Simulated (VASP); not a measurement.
Wanted: the native input for a VASP 6.6.1 run.

```
Task                   : single point
Functional             : PBE
Potentials or basis    : VASP PAW PBE potentials, release 64 (Cs_sv, Ga_d)
Cutoff                 : 520 eV
k mesh                 : 6 × 6 × 6
Occupations            : gaussian, width 0.1 eV
Spin                   : no spin polarisation
Dipole correction      : no
Further INCAR settings : ALGO = Normal; EDIFF = 1e-06; NBANDS = 24
```

The structure of CsGa2 lies in POSCAR:

```
CsGa2
1.0
   -1.8619195321      1.8619195321      6.8534218404
    1.8619195321     -1.8619195321      6.8534218404
    1.8619195321      1.8619195321     -6.8534218404
Cs Ga
1 2
Direct
    0.0000000000      0.0000000000      0.0000000000
    0.2812899873      0.2812899873      0.0000000000
    0.7187100127      0.7187100127      0.0000000000
```

The input as run:

INCAR

```
PREC = Accurate ; ENCUT = 520
EDIFF = 1E-6 ; ISMEAR = 0
SIGMA = 0.1 ; LREAL = False
LASPH = True ; NELM = 80
ALGO = Normal ; ISIF = 2
LWAVE = False ; LCHARG = False
GGA = PE ; NBANDS = 24
```

KPOINTS

```
regular mesh
0
Gamma
  6 6 6
```

Potentials or basis: VASP PAW PBE potentials, release 64 (Cs_sv, Ga_d).

The run is started by

```bash
$ cat potpaw_PBE.64/Cs_sv/POTCAR potpaw_PBE.64/Ga_d/POTCAR > POTCAR
$ mpirun -np 1 vasp_std > vasp.out
```

Results of the run:

```yaml
Pressure: 0.2 GPa
Largest_force: 0.017 eV/Å
Band_gap_on_the_k_mesh: zero (an odd number of electrons rules out a gap without spin polarisation)
```

Caveat: spin-orbit coupling is left out, which moves the levels of the heavy elements.

Wall time 2.5 min on 1 thread of Oxide Virtual Turin-like Processor (shared host), peak memory 0.39 GiB.
